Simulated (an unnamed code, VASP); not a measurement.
Two plane-wave programs on O

```
O
1.0
     9.00000    0.00000    0.00000
     0.00000    9.50000    0.00000
     0.00000    0.00000   10.00000
O
2
Cartesian
  4.5000 4.7500 4.4001
  4.5000 4.7500 5.5999
```

Alike in both runs: functional LDA; k mesh 1 × 1 × 1; occupations fermi-dirac, width 0.02 eV; collinear spin.

The unnamed code relaxed the structure, and its values are those at the end. VASP's run is a single point on that final structure, the one shown.

|  | VASP | unnamed code |
| --- | --- | --- |
| version | VASP 6.6.1 | unnamed code |
| potentials or method | VASP PAW LDA potentials, release 64 (O), cutoff 520 eV | plane waves, PAW |
| valence electrons in the cell | 12 | 12 |

```tsv
	VASP	unnamed code	unnamed code less VASP
rms of the force components (eV/Å)	1.030	0.001	-1.0288
net moment per atom (μB)	1.00	1.00	0.000
size of the moment on the site where the two differ most (μB)	0.80	0.55	-0.257
```

LDA's correlation is that of Perdew and Zunger in VASP and of Perdew and Wang (1992) in the unnamed code. Site moments also hang on the region over which each program counts them. One of these differences is far larger than is usual between the two programs; its cause wasn't traced. The unnamed code's warnings: end state compared, stress scf threshold loose.

Noted on VASP's run: the standard files for N, O and F lose accuracy on very short bonds.
